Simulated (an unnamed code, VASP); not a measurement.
**TlCu3 in VASP and in the unnamed code**

```xyz
8
Lattice="5.7015 0.0000 0.0000 -2.8508 4.9377 0.0000 0.0000 0.0000 4.3256" Properties=species:S:1:pos:R:3 pbc="T T T"
Tl    0.0000    3.2918    1.0814
Tl    2.8508    1.6459    3.2442
Cu    2.8508    3.4584    1.0814
Cu   -1.5697    4.1980    3.2442
Cu    1.2811    0.7396    1.0814
Cu    0.0000    1.4793    3.2442
Cu    4.4204    0.7396    1.0814
Cu    1.5697    4.1980    3.2442
```

Alike in both runs: functional PBE; k mesh 12 × 12 × 10; occupations gaussian, width 0.1 eV; no spin polarisation.

The unnamed code relaxed the structure, and its values are those at the end. VASP's run is a single point on that final structure, the one shown.

|  | VASP | unnamed code |
| --- | --- | --- |
| version | VASP 6.6.1 | unnamed code |
| potentials or method | VASP PAW PBE potentials, release 64 (Tl_d, Cu) | scalar-relativistic, plane waves, PAW |
| plane-wave cutoff (eV) | 520 | 420 |
| valence electrons in the cell | 92 | 140 |

```csv
,VASP,unnamed code,unnamed code less VASP
gap on the k mesh at the Fermi level (eV),none,none,-
pressure (GPa),0.3,0.0,-0.25
rms of the force components (eV/Å),0.005,0.000,-0.0050
```

A gap of «none» marks a metal or a gap that the smearing closes. With one functional, cell and mesh, what is left measures potentials, basis and numerics. VASP's potentials hold 92 valence electrons a cell and the unnamed code's 140, so a difference there can come from the potentials and not from the codes.

Neither program's run includes spin-orbit coupling.

Time and hardware:

|  | VASP | unnamed code |
| --- | --- | --- |
| wall time | not given | 10 min |
| run on | 1 core | 1 thread |
| processor | Intel Xeon 6975P-C | Arm Neoverse N1 |
| launch command | `mpirun -np 1 vasp_std > vasp.out` | `dft run input.yaml --threads 1 --pin off --max-ram 2560MiB --backend cpu --events-out ev --progress --plain --runs-dir out` |

Each run was timed once on a host shared with other jobs, which can slow it. The unnamed code's time covers its whole relaxation, of 5 steps. The unnamed code was a development build.
